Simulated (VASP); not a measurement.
**BaMgSO: single point with PBE**

The system is BaMgSO.

```
CELL_PARAMETERS angstrom
3.69784 0.00000 0.00000
0.00000 3.69784 0.00000
0.00000 0.00000 10.92394
ATOMIC_POSITIONS crystal
Ba 0.00000 0.00000 0.00218
Ba 0.50000 0.50000 0.26825
O 0.50000 0.50000 0.96811
O 0.00000 0.00000 0.30232
Mg 0.00000 0.00000 0.50170
Mg 0.50000 0.50000 0.76873
S 0.50000 0.50000 0.52946
S 0.00000 0.00000 0.74097
```

```yaml
Program: VASP 6.6.1
Task: single point
Functional: PBE
Potentials_or_basis: VASP PAW PBE potentials, release 64 (Ba_sv, O, Mg, S)
Cutoff: 520 eV
k_mesh: 8 × 8 × 4
Occupations: gaussian, width 0.03 eV
Spin: no spin polarisation
Dipole_correction: no
Further_INCAR_settings: ALGO = Normal; EDIFF = 1e-06; NBANDS = 34
```

```
Pressure               : 5.6 GPa
Largest force          : 0.160 eV/Å
Band gap on the k mesh : 1.61 eV
```

Forces in eV/Å, atoms in the order of the input:
```
Ba   0.000  0.000  0.160
Ba   0.000  0.000 -0.160
O    0.000  0.000 -0.104
O    0.000  0.000  0.104
Mg   0.000  0.000 -0.002
Mg   0.000  0.000  0.002
S    0.000  0.000  0.126
S    0.000  0.000 -0.126
```

Stress tensor (GPa, compression positive):
```
6.52 0.00 0.00
0.00 6.52 0.00
0.00 0.00 3.68
```

Levels at points of the mesh, in eV from the valence-band top:
| k point | band 22 | band 23 | band 24 | band 25 | band 26 | band 27 |
| --- | --- | --- | --- | --- | --- | --- |
| (0.00, 0.00, 0.00) | -0.38 | 0.00 | 0.00 | 1.61 | 2.75 | 3.03 |
| (0.50, 0.00, 0.00) | -0.87 | -0.31 | -0.31 | 3.37 | 3.37 | 5.43 |
| (0.50, 0.50, 0.00) | -0.81 | -0.62 | -0.62 | 2.11 | 2.11 | 3.80 |
| (0.00, 0.00, 0.50) | -0.84 | -0.02 | -0.02 | 1.61 | 2.72 | 3.53 |
| (0.50, 0.00, 0.50) | -0.59 | -0.31 | -0.31 | 3.50 | 3.50 | 5.26 |
| (0.50, 0.50, 0.50) | -0.78 | -0.60 | -0.60 | 2.32 | 2.32 | 4.32 |

It took 4.1 min on 1 thread of AMD EPYC 7R43 64-Core Processor (Zen 3), on a shared host, peak memory 0.35 GiB.

Caveat: the cell stands under pressure; spin-orbit coupling is left out, which moves the levels of the heavy elements. A k mesh can miss the band edges.
